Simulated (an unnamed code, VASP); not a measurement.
**Ti3Si in VASP and in the unnamed code**

```
Ti Si
1.0
     5.63131    0.00000    0.00000
    -2.81566    4.87686    0.00000
     0.00000    0.00000    4.50545
Ti Si
6 2
Direct
  0.34360 0.17180 0.75000
  0.82820 0.17180 0.75000
  0.82820 0.65640 0.75000
  0.65640 0.82820 0.25000
  0.17180 0.82820 0.25000
  0.17180 0.34360 0.25000
  0.33333 0.66667 0.75000
  0.66667 0.33333 0.25000
```

Alike in both runs: task relaxation of cell and atoms; functional PBEsol; k mesh 6 × 6 × 8; occupations gaussian, width 0.1 eV; no spin polarisation.

```csv
,VASP,unnamed code
version,VASP 6.6.1,unnamed code
potentials or method,"VASP PAW PBE potentials, release 64 (Ti_sv, Si)","scalar-relativistic, plane waves, PAW"
plane-wave cutoff (eV),600,420
valence electrons in the cell,80,80
```

```tsv
	VASP	unnamed code	unnamed code less VASP
gap on the k mesh at the Fermi level, each at its own relaxed structure (eV)	none	none	-
relaxed volume (Å³/atom)	15.09	15.10	+0.009
relaxed length of the cell vector where the two differ most in proportion (Å)	5.582	5.584	+0.0014
```

VASP's potentials were made for PBE, not for PBEsol. A gap of «none» marks a metal or a gap that the smearing closes.

Run times:

- unnamed code: 86 s of wall time on 2 threads of an Arm Neoverse N1, started by `dft run input.yaml --threads 2 --pin off --max-ram 5120MiB --backend cpu --events-out ev --progress --plain --runs-dir out`.

Each time is that of a single run on a host shared with other jobs, which can slow it. The unnamed code's time covers its whole relaxation, of 6 steps. The unnamed code was a development build. These times show the scale of the cost.
